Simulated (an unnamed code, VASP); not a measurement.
## MoIr3: VASP beside the unnamed code

```
CELL_PARAMETERS angstrom
5.50410 0.00000 0.00000
-2.75205 4.76669 0.00000
0.00000 0.00000 4.38812
ATOMIC_POSITIONS crystal
Mo 0.33333 0.66667 0.25000
Mo 0.66667 0.33333 0.75000
Ir 0.83372 0.66743 0.25000
Ir 0.16628 0.83372 0.75000
Ir 0.33257 0.16628 0.25000
Ir 0.16628 0.33257 0.75000
Ir 0.83372 0.16628 0.25000
Ir 0.66743 0.83372 0.75000
```

Alike in both runs: functional r2SCAN; k mesh 7 × 7 × 7; occupations fermi-dirac, width 0.1 eV; no spin polarisation.

The unnamed code relaxed the structure, and its values are those at the end. VASP's run is a single point on that final structure, the one shown.

|  | VASP | unnamed code |
| --- | --- | --- |
| version | VASP 6.6.1 | unnamed code |
| potentials or method | VASP PAW PBE potentials, release 64 (Mo_sv, Ir) | PAW plane waves |
| plane-wave cutoff (eV) | 520 | 500 |
| valence electrons in the cell | 82 | 130 |

```tsv
	VASP	unnamed code	unnamed code less VASP
gap on the k mesh at the Fermi level (eV)	none	none	-
pressure (GPa)	1.8	0.0	-1.83
rms of the force components (eV/Å)	0.010	0.001	-0.0091
```

VASP's potentials were made for PBE, not for r2SCAN. A gap of «none» marks a metal or a gap that the smearing closes. The functional is the same, so the differences come from potentials, cutoffs and numerics. VASP's potentials hold 82 valence electrons a cell and the unnamed code's 130, so a difference there can come from the potentials and not from the codes.

Neither program's run includes spin-orbit coupling.

Run times:

- unnamed code: 98 s of wall time on 2 threads of an Arm Neoverse V1, started by `dft run input.yaml --threads 2 --pin off --max-ram 5632MiB --backend cpu --events-out ev --progress --plain --runs-dir out`.

Each run was timed once on a host shared with other jobs, which can slow it. The unnamed code's time covers its whole relaxation, of 5 steps. The unnamed code was a development build.
